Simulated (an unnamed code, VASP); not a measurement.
Two plane-wave programs on GaN

```
Ga N
1.0
     3.25937    0.00000    0.00000
    -1.62968    2.82269    0.00000
     0.00000    0.00000   21.32000
Ga N
1 1
Direct
  0.00000 0.00000 0.64330
  0.33333 0.66667 0.64541
```

Alike in both runs: task single point; functional PBE; dispersion D4; k mesh 12 × 12 × 1; occupations gaussian, width 0.04 eV; no spin polarisation.

|  | VASP | unnamed code |
| --- | --- | --- |
| version | VASP 6.6.1 | unnamed code |
| potentials or method | VASP PAW PBE potentials, release 64 (Ga_d, N), cutoff 520 eV | scalar-relativistic, plane waves, PAW |
| valence electrons in the cell | 18 | 18 |

|  | VASP | unnamed code | unnamed code less VASP |
| --- | --- | --- | --- |
| gap on the k mesh at the Fermi level (eV) | 1.88 | 1.88 | +0.001 |
| least direct gap on the mesh (eV) | 2.29 | 2.28 | -0.009 |
| rms of the force components (eV/Å) | 0.099 | 0.098 | -0.0013 |

Atom by atom the forces differ by 0.001 eV/Å (rms over components). The unnamed code's warnings: xc potential rough in thin density.

Run times:

- unnamed code: 2.6 s of wall time on 2 threads of an AMD EPYC 7R43 (Zen 3), started by `dft run input.yaml --threads 2 --pin off --max-ram 5120MiB --backend cpu --events-out ev --progress --plain --runs-dir out`.

Each time is that of a single run on a shared host, so it is rough. A time includes anything else that the run computed. The unnamed code was a development build.
